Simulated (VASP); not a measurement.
## Sb: single point with PBEsol

The system is Sb.

```xyz
2
Lattice="2.1493 1.2409 3.7495 -2.1493 1.2409 3.7495 0.0000 -2.4818 3.7495" Properties=species:S:1:pos:R:3 pbc="T T T"
Sb    0.0000    0.0000    2.6424
Sb    0.0000    0.0000    8.6059
```

```json
{"Program": "VASP 6.6.1", "Task": "single point", "Functional": "PBEsol", "Potentials or basis": "VASP PAW PBE potentials, release 64 (Sb)", "Cutoff": "500 eV", "k mesh": "7 × 7 × 7", "Occupations": "fermi-dirac, width 0.1 eV", "Spin": "no spin polarisation", "Dipole correction": "no", "Further INCAR settings": "ALGO = Normal; EDIFF = 1e-06; NBANDS = 12"}
```

* Pressure: 0.2 GPa
* Largest force: 0.048 eV/Å

Forces on the atoms (eV/Å):
```
Sb   0.000  0.000  0.048
Sb   0.000  0.000 -0.048
```

Stress tensor (GPa, compression positive):
```
 0.48  0.00  0.00
 0.00  0.48  0.00
 0.00  0.00 -0.36
```

Levels at points of the mesh, in eV from the Fermi level:
| k point | band 2 | band 3 | band 4 | band 5 | band 6 | band 7 | band 8 | band 9 |
| --- | --- | --- | --- | --- | --- | --- | --- | --- |
| (0.00, 0.00, 0.00) | -4.71 | -2.04 | -1.68 | -1.68 | 2.28 | 2.82 | 2.82 | 5.11 |

Wall time 21 s on 1 thread of Intel Xeon 8481C (shared host), peak memory 0.2 GiB.

Caveat: the PAW data sets were made with another functional, which shifts forces and pressure a little; spin-orbit coupling is left out, which moves the levels of the heavy elements.
